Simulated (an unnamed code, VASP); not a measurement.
Two plane-wave programs on Mn3Cu

```
Mn Cu
1.0
     3.53433    0.00000    0.00000
     0.00000    3.53433    0.00000
     0.00000    0.00000    3.53433
Mn Cu
3 1
Cartesian
  0.0000 1.7672 1.7672
  1.7672 0.0000 1.7672
  1.7672 1.7672 0.0000
  0.0000 0.0000 0.0000
```

Alike in both runs: task relaxation of cell and atoms; functional PBE; k mesh 12 × 12 × 12; occupations gaussian, width 0.1 eV; no spin polarisation.

```csv
,VASP,unnamed code
version,VASP 6.6.1,unnamed code
potentials or method,"VASP PAW PBE potentials, release 64 (Mn_pv, Cu)","scalar-relativistic, plane waves, PAW"
plane-wave cutoff (eV),600,420
valence electrons in the cell,50,64
```

The unnamed code gave:

* gap on the k mesh at the Fermi level, each at its own relaxed structure (eV): none
* relaxed volume (Å³/atom): 10.95
* relaxed length of the cell vector where the two differ most in proportion (Å): 3.525

Q: What did VASP give for the same quantities?

A: gap on the k mesh at the Fermi level, each at its own relaxed structure (eV): none; relaxed volume (Å³/atom): 10.96; relaxed length of the cell vector where the two differ most in proportion (Å): 3.526.

A gap of «none» marks a metal or a gap that the smearing closes. VASP's potentials hold 50 valence electrons a cell and the unnamed code's 64, so a difference there can come from the potentials and not from the codes.

How long it took:

- unnamed code: 33 s of wall time on 1 thread of an Intel Xeon Platinum 8375C (Ice Lake), started by `dft run input.yaml --threads 1 --pin off --max-ram 2560MiB --backend cpu --events-out ev --progress --plain --runs-dir out`.

Each time is that of a single run on a shared host, so it is rough. The unnamed code's time covers its whole relaxation, of 4 steps. The unnamed code was a development build. These times show the scale of the cost.
